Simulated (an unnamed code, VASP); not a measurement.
# BeCd2S3: VASP beside the unnamed code

```xyz
12
Lattice="5.9063 -3.4162 0.0000 5.9063 3.4162 0.0000 0.0000 0.0000 6.3526" Properties=species:S:1:pos:R:3 pbc="T T T"
Be    5.9063   -2.3721    3.1666
Be    5.9063    2.3721    6.3429
Cd    7.7845    1.1862    3.1478
Cd    4.0281   -1.1862    6.3241
Cd    4.0281    1.1862    3.1478
Cd    7.7845   -1.1862    6.3241
S     7.6299   -1.2952    3.7707
S     4.1828   -1.2952    3.7707
S     5.9063    2.5834    4.1793
S     7.6299    1.2952    0.5944
S     4.1828    1.2952    0.5944
S     5.9063   -2.5834    1.0030
```

Alike in both runs: task single point; functional r2SCAN; k mesh 6 × 6 × 4; occupations gaussian, width 0.02 eV; no spin polarisation.

|  | VASP | unnamed code |
| --- | --- | --- |
| version | VASP 6.6.1 | unnamed code |
| potentials or method | VASP PAW PBE potentials, release 64 (Be, Cd, S) | scalar-relativistic, plane waves, PAW |
| plane-wave cutoff (eV) | 520 | 500 |
| valence electrons in the cell | 88 | 120 |

```csv
,VASP,unnamed code,unnamed code less VASP
gap on the k mesh at the Fermi level (eV),2.45,2.45,-0.006
least direct gap on the mesh (eV),2.45,2.45,-0.006
pressure (GPa),-0.9,-1.2,-0.28
rms of the force components (eV/Å),0.034,0.042,+0.0087
```

VASP's potentials were made for PBE, not for r2SCAN. Atom by atom the forces differ by 0.009 eV/Å (rms over components). With one functional, cell and mesh, what is left measures potentials, basis and numerics. VASP's potentials hold 88 valence electrons a cell and the unnamed code's 120, so a difference there can come from the potentials and not from the codes.

Cost of the runs:

- unnamed code: 8.6 min of wall time on 1 thread of an Intel Xeon at 2.7 GHz, started by `dft run input.yaml --threads 1 --pin off --max-ram 2560MiB --backend cpu --events-out ev --progress --plain --runs-dir out`.

Each time is that of a single run on a shared host, so it is rough. A run may also have computed things that aren't shown. The unnamed code was a development build. These times show the scale of the cost.
